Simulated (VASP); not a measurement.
# ThS (P6_3/mmc) in VASP: notebook, part 2 of 2

VASP 6.6.1. The steps go on from the part before.

## 3. Single point, LDA (22.47 Å³/atom)

This run uses another cell than the first one, of 22.47 Å³/atom.

Input file INCAR:

```
  PREC = Accurate
  ENCUT = 520
  EDIFF = 1E-6
  ISMEAR = 0
  SIGMA = 0.05
  LREAL = F
  LASPH = T
  NELM = 100
  ALGO = Normal
  ISIF = 2
  LWAVE = F
  LCHARG = F
  NBANDS = 26
```

Input file KPOINTS:

```
regular mesh
0
Gamma
  6 6 4
```

Input file POSCAR:

```
ThS
1.0
    3.6274470629      0.0000000000      0.0000000000
   -1.8137235315      3.1414613074      0.0000000000
    0.0000000000      0.0000000000      7.8876317078
Th S
2 2
Direct
    0.0000000000      0.0000000000      0.0000000000
    0.0000000000      0.0000000000      0.5000000000
    0.3333333333      0.6666666667      0.2500000000
    0.6666666667      0.3333333333      0.7500000000
```

Potentials or basis: VASP PAW LDA potentials, release 64 (Th, S).

Started as:

```
$ cat potpaw_LDA.64/Th/POTCAR potpaw_LDA.64/S/POTCAR > POTCAR
$ mpirun -np 1 vasp_std > vasp.out
```

OUTCAR:

```text
PREC = Accurate
   ENCUT = 520
   EDIFF = 1E-6
   ISMEAR = 0
   LREAL = F
   LASPH = T
   NELM = 100
   ISIF = 2

 ion  position               nearest neighbor table
   1  0.000  0.000  0.000-   3 2.88   4 2.88   4 2.88   3 2.88   4 2.88   3 2.88
   2  0.000  0.000  0.500-   3 2.88   4 2.88   4 2.88   3 2.88   4 2.88   3 2.88
   3  0.333  0.667  0.250-   1 2.88   2 2.88   1 2.88   2 2.88   1 2.88   2 2.88
   4  0.667  0.333  0.750-   1 2.88   2 2.88   1 2.88   2 2.88   1 2.88   2 2.88

  LATTYP: Found a hexagonal cell.
 ALAT       =     3.6274470629
 C/A-ratio  =     2.1744305488

  Lattice vectors:

 A1 = (   3.6274470629,   0.0000000000,   0.0000000000)
 A2 = (  -1.8137235315,   3.1414613074,   0.0000000000)
 A3 = (   0.0000000000,   0.0000000000,   7.8876317078)

Analysis of symmetry for initial positions (statically):
=====================================================================
 Subroutine PRICEL returns:
 Original cell was already a primitive cell.

 Routine SETGRP: Setting up the symmetry group for a
 hexagonal supercell.

 Subroutine GETGRP returns: Found 24 space group operations
 (whereof 12 operations were pure point group operations)
 out of a pool of 24 trial point group operations.

The static configuration has the point symmetry D_3d.
 The point group associated with its full space group is D_6h.

Analysis of symmetry for dynamics (positions and initial velocities):
=====================================================================
 Subroutine PRICEL returns:
 Original cell was already a primitive cell.

 Routine SETGRP: Setting up the symmetry group for a
 hexagonal supercell.

 Subroutine GETGRP returns: Found 24 space group operations
 (whereof 12 operations were pure point group operations)
 out of a pool of 24 trial point group operations.

The dynamic configuration has the point symmetry D_3d.
 The point group associated with its full space group is D_6h.

 Subroutine INISYM returns: Found 24 space group operations
 (whereof 12 operations are pure point group operations),
 and found     1 'primitive' translations

----------------------------------------------------------------------------------------

                                     Primitive cell

  volume of cell :      89.8834

  direct lattice vectors                    reciprocal lattice vectors
     3.627447063  0.000000000  0.000000000     0.275675973  0.159161597  0.000000000
    -1.813723531  3.141461307  0.000000000     0.000000000  0.318323195  0.000000000
     0.000000000  0.000000000  7.887631708     0.000000000  0.000000000  0.126780767

  length of vectors
     3.627447063  3.627447063  7.887631708     0.318323195  0.318323195  0.126780767

  position of ions in fractional coordinates (direct lattice)
     0.000000000  0.000000000  0.000000000
     0.000000000  0.000000000  0.500000000
     0.333333333  0.666666667  0.250000000
     0.666666667  0.333333333  0.750000000

  ion indices of the primitive-cell ions
   primitive index   ion index
                 1           1
                 2           2
                 3           3
                 4           4

----------------------------------------------------------------------------------------

 KPOINTS: regular mesh

Automatic generation of k-mesh.
 Grid dimensions read from file:
 generate k-points for:    6    6    4

 Generating k-lattice:

  Cartesian coordinates                     Fractional coordinates (reciprocal lattice)
     0.045945996  0.026526933  0.000000000     0.166666667  0.000000000  0.000000000
     0.000000000  0.053053866  0.000000000     0.000000000  0.166666667  0.000000000
     0.000000000  0.000000000  0.031695192     0.000000000  0.000000000  0.250000000

  Length of vectors
     0.053053866  0.053053866  0.031695192

  Shift w.r.t. Gamma in fractional coordinates (k-lattice)
     0.000000000  0.000000000  0.000000000

 Subroutine IBZKPT returns following result:
 ===========================================

 Found     21 irreducible k-points:

 Following reciprocal coordinates:
            Coordinates               Weight
  0.000000  0.000000  0.000000      1.000000
  0.166667 -0.000000  0.000000      6.000000
  0.333333 -0.000000  0.000000      6.000000
  0.500000  0.000000  0.000000      3.000000
  0.166667  0.166667  0.000000      6.000000
  0.333333  0.166667  0.000000     12.000000
[... 13 lines left out ...]
  0.333333  0.166667  0.500000     12.000000
  0.333333  0.333333  0.500000      2.000000
   k-points           NKPTS =     21   k-points in BZ     NKDIM =     21   number of bands    NBANDS=     26
   number of dos      NEDOS =    301   number of ions     NIONS =      4
   total plane-waves  NPLWV =  47040
   dimension x,y,z NGX =    28 NGY =   28 NGZ =   60
   dimension x,y,z NGXF=    56 NGYF=   56 NGZF=  120
   ions per type =               2   2
   NGX,Y,Z   is equivalent  to a cutoff of  12.83, 12.83, 12.65 a.u.
   NGXF,Y,Z  is equivalent  to a cutoff of  25.66, 25.66, 25.29 a.u.
 SYSTEM =  unknown system
   PREC   = accura    normal or accurate (medium, high low for compatibility)
   ISTART =      0    job   : 0-new  1-cont  2-samecut
   ICHARG =      2    charge: 1-file 2-atom 10-const
   ISPIN  =      1    spin polarized calculation?
   LNONCOLLINEAR =      F non collinear calculations
   LSORBIT =      F    spin-orbit coupling
   LASPH  =      T    aspherical Exc in radial PAW
   ENCUT  =  520.0 eV  38.22 Ry    6.18 a.u.   6.74  6.74 14.67*2*pi/ulx,y,z
   NELM   =    100;   NELMIN=  2; NELMDL= -5     # of ELM steps
   EDIFF  = 0.1E-05   stopping-criterion for ELM
   LREAL  =      F    real-space projection
   EDIFFG = 0.1E-04   stopping-criterion for IOM
   NSW    =      0    number of steps for IOM
   IBRION =     -1    ionic relax: 0-MD 1-quasi-New 2-CG
   NFREE  =      0    steps in history (QN), initial steepest desc. (CG)
   ISIF   =      2    stress and relaxation
   ISYM   =      2    0-nonsym 1-usesym 2-fastsym
   POTIM  = 0.5000    time-step for ionic-motion
   TEBEG  =    0.0;   TEEND  =   0.0 temperature during run
   PSTRESS=    0.0 pullay stress
   NELECT =      36.0000    total number of electrons
   NUPDOWN=      -1.0000    fix difference up-down
   EMIN   =  10.00;   EMAX   =-10.00  energy-range for DOS
[... 5 lines left out ...]
     AMIX     =   0.40;   BMIX     =  1.00
     AMIX_MAG =   1.60;   BMIX_MAG =  1.00
  volume/ion in A,a.u.               =      22.47       151.64
  Fermi-wavevector in a.u.,A,eV,Ry     =   1.206746  2.280419 19.813291  1.456236
  Thomas-Fermi vector in A             =   2.342404
   LORBIT       =      0    0 simple, 1 ext, 2 COOP (PROOUT), +10 PAW based schemes
   GGA     = CA    functional components
   LHFCALC =     F    Hartree Fock is set to
   AEXX    =    0.0000 exact exchange contribution
   IVDW    =     0    specifies the selected vdW correction
   LEPSILON=     F    determine dielectric tensor
   LRPA    =     F    only Hartree local field effects (RPA)
 non-spin polarized calculation
 Gauss-broadening in eV      SIGMA  =   0.05
  energy-cutoff  :      520.00
  volume of cell :       89.88
 maximum number of plane-waves:      2442
 NGX is ok and might be reduce to    28
   NGX = 13   NGY = 13   NGZ = 29

 number of electron      35.9999996 magnetization

 Free energy of the ion-electron system (eV)
  ---------------------------------------------------
  ext. energy  EPLUGINS =         0.00000000
  ---------------------------------------------------
  free energy    TOTEN  =       -33.10090065 eV

  energy without entropy =      -33.09852745  energy(sigma->0) =      -33.09971405

 E-fermi :   8.4630     XC(G=0): -11.3173

 val. band max:        8.4236638437   @ k =   0.1667   0.1667   0.2500
 cond. band min:       8.4987095886   @ k =   0.1667  -0.0000   0.0000
 fundamental gap:      0.0750457449
 Fermi energy:         8.4629816235

 k-point     1 :       0.0000    0.0000    0.0000
  band No.  band energies     occupation
      1     -30.9453      2.00000
      2     -30.9148      2.00000
      3     -10.4735      2.00000
      4      -9.0592      2.00000
      5      -8.2533      2.00000
      6      -8.2533      2.00000
[... 18 lines left out ...]
     25      10.2038      0.00000
     26      10.2888      0.00000
[... 557 lines left out ...]
      4      -9.7377      2.00000
      5      -9.5340      2.00000
      6      -9.5340      2.00000
[... 18 lines left out ...]
     25      10.7888      0.00000
     26      10.7888      0.00000

------------------------ aborting loop because EDIFF is reached ----------------------------------------

  FORCE on cell =-STRESS in cart. coord.  units (eV):
  Direction    XX          YY          ZZ          XY          YZ          ZX
  --------------------------------------------------------------------------------------
  -------------------------------------------------------------------------------------
  Total        0.0750588      0.0750588      0.1015733     -0.0000000     -0.0000000      0.0000000
  in kB        1.3379285      1.3379285      1.8105516     -0.0000000     -0.0000000      0.0000000
  external PRESSURE =       1.4954695 kB  Pullay stress =       0.0000000 kB

 VOLUME and BASIS-vectors are now :
 -----------------------------------------------------------------------------
  energy-cutoff  :      520.00
  volume of cell :       89.88
      direct lattice vectors                 reciprocal lattice vectors
     3.627447063  0.000000000  0.000000000     0.275675973  0.159161597  0.000000000
    -1.813723531  3.141461307  0.000000000     0.000000000  0.318323195  0.000000000
     0.000000000  0.000000000  7.887631708     0.000000000  0.000000000  0.126780767

 POSITION                                       TOTAL-FORCE (eV/Angst)
 -----------------------------------------------------------------------------------
      0.00000      0.00000      0.00000        -0.000000      0.000000      0.000000
      0.00000      0.00000      3.94382        -0.000000      0.000000      0.000000
     -0.00000      2.09431      1.97191         0.000000      0.000000      0.000000
      1.81372      1.04715      5.91572         0.000000     -0.000000      0.000000
 -----------------------------------------------------------------------------------
    total drift:                                0.000000     -0.000000      0.000000

  FREE ENERGIE OF THE ION-ELECTRON SYSTEM (eV)
  ---------------------------------------------------
  free  energy   TOTEN  =       -33.1009006534 eV

  energy  without entropy=      -33.0985274524  energy(sigma->0) =      -33.09971405
```

Run time: 42 s. Hardware: 1 thread of Intel Xeon Platinum 8559C (Emerald Rapids), shared host; peak memory 0.2 GiB.

What came out:

```yaml
Free_energy: -33.1009 eV
Pressure: 0.1 GPa
Band_gap_on_the_k_mesh: zero (bands 18 and 19 overlap by 0.74 eV)
```

Levels at points of the mesh, in eV from the Fermi level:
| k point | band 16 | band 17 | band 18 | band 19 | band 20 | band 21 |
| --- | --- | --- | --- | --- | --- | --- |
| (0.00, 0.00, 0.00) | -2.75 | -2.45 | 0.38 | 0.80 | 0.80 | 1.27 |
| (0.50, 0.00, 0.00) | -2.88 | -2.05 | -1.22 | 1.18 | 1.73 | 1.74 |
| (0.00, 0.00, 0.50) | -3.19 | -1.09 | -1.09 | 1.06 | 1.06 | 1.30 |
| (0.50, 0.00, 0.50) | -3.60 | -1.17 | -1.17 | 1.33 | 1.33 | 1.78 |

Caveat: spin-orbit coupling is left out, which moves the levels of the heavy elements.

## 4. Relaxation of shape and atoms at fixed volume, LDA (22.47 Å³/atom)

This run uses another cell than the first one, of 22.47 Å³/atom.

Input file INCAR:

```
SYSTEM = ThS
  ALGO = Normal
  EDIFF = 1E-7
  EDIFFG = -0.01
  ENCUT = 600
  IBRION = 2
  ISIF = 4
  ISMEAR = 0
  LASPH = .True.
  LCHARG = .False.
  LREAL = .False.
  LWAVE = .False.
  NELM = 100
  NSW = 60
  PREC = Accurate
  SIGMA = 0.05
```

Input file KPOINTS:

```
k-points
0
Gamma
  6 6 4
  0 0 0
```

Input file POSCAR:

```
ThS
1.0
    3.6322933027      0.0000000000      0.0000000000
   -1.8161466514      3.1456582741      0.0000000000
    0.0000000000      0.0000000000      7.8665982445
Th S
2 2
Direct
    0.0000000000      0.0000000000      0.0000000000
    0.0000000000      0.0000000000      0.5000000000
    0.3333333333      0.6666666667      0.2500000000
    0.6666666667      0.3333333333      0.7500000000
```

Started as:

```
$ cat potpaw_LDA.64/Th/POTCAR potpaw_LDA.64/S/POTCAR > POTCAR
$ mpirun -np 1 vasp_std > vasp.out
```

It took 75 s on 1 thread of Intel Xeon Platinum 8559C (Emerald Rapids), shared host; peak memory 0.22 GiB.

Results (log left out):

```yaml
Free_energy: -33.1018 eV
Energy_gained_by_relaxing: 0.1 meV/atom
Ionic_steps: 2
Pressure_after_relaxing: 0.2 GPa
Band_gap_on_the_k_mesh: zero (bands 18 and 19 overlap by 0.74 eV)
```

Stress tensor (GPa, compression positive):
```
0.16 0.00 0.00
0.00 0.16 0.00
0.00 0.00 0.26
```

The path:
```tsv
step	energy change (eV)	largest force (eV/Å)	pressure (GPa)	volume (Å³)
1	0.0000	0.0000	0.26	89.88
2	-0.0004	0.0000	0.19	89.88
```

Final structure:
```xyz
4
Lattice="3.6281 0.0000 0.0000 -1.8140 3.1420 0.0000 0.0000 0.0000 7.8850" Properties=species:S:1:pos:R:3 pbc="T T T"
Th    3.6281    0.0000    0.0000
Th    0.0000    0.0000    3.9425
S     0.0000    2.0947    1.9712
S     1.8140    1.0473    5.9137
```

Levels at points of the mesh, in eV from the Fermi level:
| k point | band 16 | band 17 | band 18 | band 19 | band 20 | band 21 |
| --- | --- | --- | --- | --- | --- | --- |
| (0.00, 0.00, 0.00) | -2.75 | -2.45 | 0.38 | 0.80 | 0.80 | 1.27 |
| (0.50, 0.00, 0.00) | -2.88 | -2.05 | -1.22 | 1.18 | 1.73 | 1.74 |
| (0.00, 0.00, 0.50) | -3.19 | -1.09 | -1.09 | 1.06 | 1.06 | 1.30 |
| (0.50, 0.00, 0.50) | -3.60 | -1.16 | -1.16 | 1.33 | 1.33 | 1.78 |

Caveat: spin-orbit coupling is left out, which moves the levels of the heavy elements.

## 5. Single point, LDA (22.76 Å³/atom)

This run uses another cell than the first one, of 22.76 Å³/atom.

Input file INCAR:

```
ALGO = Normal ; EDIFF = 1E-6
ENCUT = 520 ; ISIF = 2
ISMEAR = 0 ; LASPH = T
LCHARG = F ; LREAL = F
LWAVE = F ; NBANDS = 26
NELM = 100 ; PREC = Accurate
SIGMA = 0.05
```

Input file KPOINTS:

```
k-points
0
Gamma
  6 6 4
```

Input file POSCAR:

```
ThS
1.0
    3.6479735106      0.0000000000      0.0000000000
   -1.8239867553      3.1592377325      0.0000000000
    0.0000000000      0.0000000000      7.9005574778
Th S
2 2
Direct
    0.0000000000      0.0000000000      0.0000000000
    0.0000000000      0.0000000000      0.5000000000
    0.3333333333      0.6666666667      0.2500000000
    0.6666666667      0.3333333333      0.7500000000
```

Started as:

```
$ cat potpaw_LDA.64/Th/POTCAR potpaw_LDA.64/S/POTCAR > POTCAR
$ mpirun -np 1 vasp_std > vasp.out
```

Run time: 39 s. Hardware: 1 thread of Intel Xeon Platinum 8559C (Emerald Rapids), shared host; peak memory 0.2 GiB.

It converged, with:

```
Free energy            : -33.0968 eV
Pressure               : -1.3 GPa
Band gap on the k mesh : zero (bands 18 and 19 overlap by 0.70 eV)
```

Stress tensor (GPa, compression positive):
```
-1.34  0.00  0.00
 0.00 -1.34  0.00
 0.00  0.00 -1.22
```

Levels at points of the mesh, in eV from the Fermi level:
```tsv
k point	band 16	band 17	band 18	band 19	band 20	band 21
(0.00, 0.00, 0.00)	-2.77	-2.43	0.38	0.78	0.78	1.25
(0.50, 0.00, 0.00)	-2.90	-2.02	-1.19	1.16	1.67	1.71
(0.00, 0.00, 0.50)	-3.21	-1.07	-1.07	1.05	1.05	1.27
(0.50, 0.00, 0.50)	-3.61	-1.15	-1.15	1.32	1.32	1.74
```

Caveat: spin-orbit coupling is left out, which moves the levels of the heavy elements.

## 6. Relaxation of shape and atoms at fixed volume, LDA (22.76 Å³/atom)

This run uses another cell than the first one, of 22.76 Å³/atom.

Input file INCAR:

```
ALGO = Fast ; EDIFF = 1E-6
EDIFFG = -0.04 ; ENCUT = 600
IBRION = 2 ; ISIF = 4
ISMEAR = 0 ; LASPH = True
LCHARG = False ; LREAL = False
LWAVE = False ; NELM = 100
NSW = 60 ; PREC = Accurate
SIGMA = 0.05
```

KPOINTS is that of step 5.

Input file POSCAR:

```
ThS
1.0
    3.6628374465      0.0000000000      0.0000000000
   -1.8314187233      3.1721102786      0.0000000000
    0.0000000000      0.0000000000      7.8365660465
Th S
2 2
Direct
    0.0000000000      0.0000000000      0.0000000000
    0.0000000000      0.0000000000      0.5000000000
    0.3333333333      0.6666666667      0.2500000000
    0.6666666667      0.3333333333      0.7500000000
```

Potentials or basis: VASP PAW LDA potentials, release 64 (Th, S).

Started as:

```
$ cat potpaw_LDA.64/Th/POTCAR potpaw_LDA.64/S/POTCAR > POTCAR
$ mpirun -np 1 vasp_std > vasp.out
```

Run time: 2.3 min. Hardware: 1 thread of Intel Xeon Platinum 8559C (Emerald Rapids), shared host; peak memory 0.24 GiB.

Results (log left out):

| Quantity | Value |
| --- | --- |
| Free energy | -33.0975 eV |
| Energy gained by relaxing | 0.8 meV/atom |
| Ionic steps | 2 |
| Pressure after relaxing | -1.2 GPa |
| Band gap on the k mesh | zero (bands 18 and 19 overlap by 0.70 eV) |

Stress tensor (GPa, compression positive):
```
-1.36  0.00  0.00
 0.00 -1.36  0.00
 0.00  0.00 -0.95
```

The path:
```tsv
step	energy change (eV)	largest force (eV/Å)	pressure (GPa)	volume (Å³)
1	0.0000	0.0000	-1.04	91.05
2	-0.0034	0.0000	-1.22	91.05
```

Final structure:
```cif
data_structure
_symmetry_space_group_name_H-M 'P 1'
_symmetry_Int_Tables_number 1
_cell_length_a 3.6511
_cell_length_b 3.6511
_cell_length_c 7.8872
_cell_angle_alpha 90.000
_cell_angle_beta 90.000
_cell_angle_gamma 120.000
_cell_volume 91.05
loop_
_atom_site_label
_atom_site_type_symbol
_atom_site_fract_x
_atom_site_fract_y
_atom_site_fract_z
_atom_site_occupancy
Th1 Th 0.00000 0.00000 0.00000 1
Th2 Th 0.00000 0.00000 0.50000 1
S1 S 0.33333 0.66667 0.25000 1
S2 S 0.66667 0.33333 0.75000 1
```

Levels at points of the mesh, in eV from the Fermi level:
```
           k point  band 16  band 17  band 18  band 19  band 20  band 21
(0.00, 0.00, 0.00)    -2.79    -2.42     0.38     0.77     0.77     1.51
(0.50, 0.00, 0.00)    -2.91    -2.02    -1.18     1.17     1.67     1.71
(0.00, 0.00, 0.50)    -3.23    -1.07    -1.07     1.10     1.23     1.27
(0.50, 0.00, 0.50)    -3.63    -1.14    -1.14     1.32     1.32     1.75
```

Caveat: spin-orbit coupling is left out, which moves the levels of the heavy elements.

## 7. The runs side by side

```tsv
task	cell	k mesh	cutoff (eV)	gap on the mesh (eV)	pressure (GPa)
relaxation of shape and atoms at fixed volume	relaxed from a = 3.605, b = 3.605, c = 7.839 Å, angles 90.0, 90.0, 120.0°, 4 atoms	10 × 10 × 4	600	none	2.6
single point	a = 3.627, b = 3.627, c = 7.888 Å, angles 90.0, 90.0, 120.0°, 4 atoms	6 × 6 × 4	520	none	0.1
relaxation of shape and atoms at fixed volume	relaxed from a = 3.632, b = 3.632, c = 7.867 Å, angles 90.0, 90.0, 120.0°, 4 atoms	6 × 6 × 4	600	none	0.2
single point	a = 3.648, b = 3.648, c = 7.901 Å, angles 90.0, 90.0, 120.0°, 4 atoms	6 × 6 × 4	520	none	-1.3
relaxation of shape and atoms at fixed volume	relaxed from a = 3.663, b = 3.663, c = 7.837 Å, angles 90.0, 90.0, 120.0°, 4 atoms	6 × 6 × 4	600	none	-1.2
```

Alike in all rows: level LDA; potentials or basis VASP PAW LDA potentials, release 64 (Th, S); no spin polarisation; smearing gaussian 0.05 eV.

Caveats: spin-orbit coupling is left out, which moves the levels of the heavy elements.

Absolute energies hang on the potentials; compare differences alone.

The gap in the log of VASP goes by the Fermi energy; the results here count the filled bands.